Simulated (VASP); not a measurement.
Here is a VASP 6.6.1 calculation.

Contents of INCAR:

```
SYSTEM = K3Zn2
PREC = Accurate ; ENCUT = 520
EDIFF = 1E-6 ; ISMEAR = 0
SIGMA = 0.1 ; LREAL = .FALSE.
LASPH = .TRUE. ; NELM = 60
ALGO = Fast ; ISIF = 2
LWAVE = .FALSE. ; LCHARG = .FALSE.
GGA = PE ; NBANDS = 34
```

Contents of KPOINTS:

```
Automatic mesh
0
G
  6 6 8
  0 0 0
```

POSCAR

```
K3Zn2
1.0
    7.7032422078      0.0000000000      0.0000000000
   -3.8516211039      6.6712034435      0.0000000000
    0.0000000000      0.0000000000      4.8003994932
K Zn
3 2
Direct
    0.5000000000      0.0000000000      0.5000000000
    0.0000000000      0.5000000000      0.5000000000
    0.5000000000      0.5000000000      0.5000000000
    0.0000000000      0.0000000000      0.7507923498
    0.0000000000      0.0000000000      0.2492076502
```

Potentials or basis: VASP PAW PBE potentials, release 64 (K_sv, Zn).

The run is started by

```sh
$ cat potpaw_PBE.64/K_sv/POTCAR potpaw_PBE.64/Zn/POTCAR > POTCAR
$ mpirun -np 1 vasp_std > vasp.out
```

(1) Estimate the pressure.

(2) Estimate the band gap on the k mesh.

(3) What does it give for the largest force?

Answers

(1) 0.0 GPa.

(2) zero (an odd number of electrons rules out a gap without spin polarisation).

(3) 0.010 eV/Å.

The PBE single point behind this (5 atoms in its input) took 5 min of wall time on one MPI rank of AMD EPYC 9R45 (Zen 5). The host was shared, so the time is rough.
